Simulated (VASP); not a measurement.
CdTe: vibrations by perturbation theory with LDA

The system is CdTe.

```
CELL_PARAMETERS angstrom
0.00000 3.05893 3.05893
3.05893 0.00000 3.05893
3.05893 3.05893 0.00000
ATOMIC_POSITIONS crystal
Cd 0.00000 0.00000 0.00000
Te 0.75000 0.75000 0.75000
```

* Program: VASP 6.6.1
* Task: vibrations by perturbation theory
* Functional: LDA
* Potentials or basis: VASP PAW LDA potentials, release 64 (Cd, Te)
* Cutoff: 500 eV
* k mesh: 8 × 8 × 8
* Occupations: gaussian, width 0.01 eV
* Spin: no spin polarisation
* Dipole correction: no
* Further INCAR settings: ALGO = Normal; EDIFF = 1e-08; IBRION = 8; NSW = 1

```json
{
 "Electronic dielectric tensor (diagonal)": "9.60",
 "Born charges (mean of the diagonal)": "Cd +1.91; Te -1.91 e",
 "Highest phonon frequency at Γ, LO-TO splitting left out": "190 cm⁻¹"
}
```

Phonon frequencies in cm⁻¹ (negative: imaginary):
| q point | frequencies |
| --- | --- |
| (0.000, 0.000, 0.000) | 0 0 0 190 190 190 |

Electronic dielectric tensor:
```
9.60 0.00 0.00
0.00 9.60 0.00
0.00 0.00 9.60
```

Born effective charge tensors (e):
atom 1, Cd
```
1.91 0.00 0.00
0.00 1.91 0.00
0.00 0.00 1.91
```
atom 2, Te
```
-1.91  0.00  0.00
 0.00 -1.91  0.00
 0.00  0.00 -1.91
```

Run time: 5.9 min on 1 thread of Intel Xeon 8481C, with other jobs on the host, peak memory 0.32 GiB.

Caveat: the cell stands under pressure or tension, which shifts response properties.
